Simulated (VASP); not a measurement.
Write the native input for VASP 6.6.1 that does the following.

```
Task                   : single point
Functional             : PBE
Potentials or basis    : VASP PAW PBE potentials, release 64 (In_d, Hg)
Cutoff                 : 400 eV
k mesh                 : 9 × 9 × 1
Occupations            : gaussian, width 0.1 eV
Spin                   : no spin polarisation
Dipole correction      : yes
Further INCAR settings : ALGO = Normal; EDIFF = 1e-06; NBANDS = 53; NELMDL = -8
```

The structure of In4Hg3 lies in POSCAR:

```
In4Hg3
1.0
    3.5720031391      0.0000000000      0.0000000000
   -1.7860015695      3.0934454608      0.0000000000
    0.0000000000      0.0000000000     31.1679901777
In Hg
4 3
Direct
    0.3333333333      0.6666666667      0.2887577912
    0.0000000000      0.0000000000      0.4295859304
    0.6666666667      0.3333333333      0.5813283501
    0.3333333333      0.6666666667      0.7381913038
    0.6666666667      0.3333333333      0.3591718608
    0.3333333333      0.6666666667      0.5054956447
    0.0000000000      0.0000000000      0.6591181198
```

One way to write it, as run:

INCAR

```
PREC = Accurate
ENCUT = 400
EDIFF = 1E-6
ISMEAR = 0
SIGMA = 0.1
LREAL = False
LASPH = True
NELM = 120
ALGO = Normal
ISIF = 2
LWAVE = False
LCHARG = False
LDIPOL = True
IDIPOL = 3
DIPOL = 0.5 0.5 0.509
GGA = PE
NBANDS = 53
GGA_COMPAT = False
NELMDL = -8
```

KPOINTS

```
regular mesh
0
Gamma
  9 9 1
```

Potentials or basis: VASP PAW PBE potentials, release 64 (In_d, Hg).

The run is started by

```console
$ cat potpaw_PBE.64/In_d/POTCAR potpaw_PBE.64/Hg/POTCAR > POTCAR
$ mpirun -np 1 vasp_std > vasp.out
```

Results of the run:

* Largest force: 0.546 eV/Å
* Band gap on the k mesh: zero (bands 44 and 45 overlap by 2.39 eV)

Caveat: spin-orbit coupling is left out, which moves the levels of the heavy elements.

It took 6.3 min on 1 thread of Intel Xeon 8481C, on a shared host, peak memory 0.41 GiB.
